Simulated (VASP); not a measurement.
## SnSO: single point with HSE06

SnSO, a slab with vacuum:

```
CELL_PARAMETERS angstrom
3.44441 0.00000 0.00000
-1.72220 2.98294 0.00000
0.00000 0.00000 29.11079
ATOMIC_POSITIONS crystal
Sn 0.00000 0.00000 0.31604
O 0.33333 0.66667 0.34742
S 0.66667 0.33333 0.26402
```

This cell differs from its parent crystal: strain +0.5%.

- Program: VASP 6.6.1
- Task: single point
- Functional: HSE06
- Potentials or basis: VASP PAW PBE potentials, release 64 (Sn_d, O, S)
- Cutoff: 520 eV
- k mesh: 6 × 6 × 1
- Occupations: gaussian, width 0.01 eV
- Spin: no spin polarisation

The largest force is 0.197 eV/Å and the band gap on the k mesh is 1.80 eV.

Forces on the atoms (eV/Å):
```
Sn   0.000  0.000 -0.098
O    0.000  0.000 -0.099
S    0.000  0.000  0.197
```

Levels at points of the mesh, in eV from the valence-band top:
```
           k point  band 9  band 10  band 11  band 12  band 13  band 14  band 15  band 16  band 17  band 18
(0.00, 0.00, 0.00)   -3.18    -3.18    -2.15     0.00     0.00     1.80     5.79     6.55     6.84     7.07
(0.50, 0.00, 0.00)   -5.68    -4.34    -2.99    -1.43    -0.76     2.93     6.06     8.12     8.44     9.66
```

Run time: 54 min on 1 thread of AMD EPYC 7571, with other jobs on the host, peak memory 0.57 GiB.

Caveat: the cell differs from its parent crystal (strain +0.5%); the PAW data sets were made with another functional, which shifts forces and pressure a little; spin-orbit coupling is left out, which moves the levels of the heavy elements.
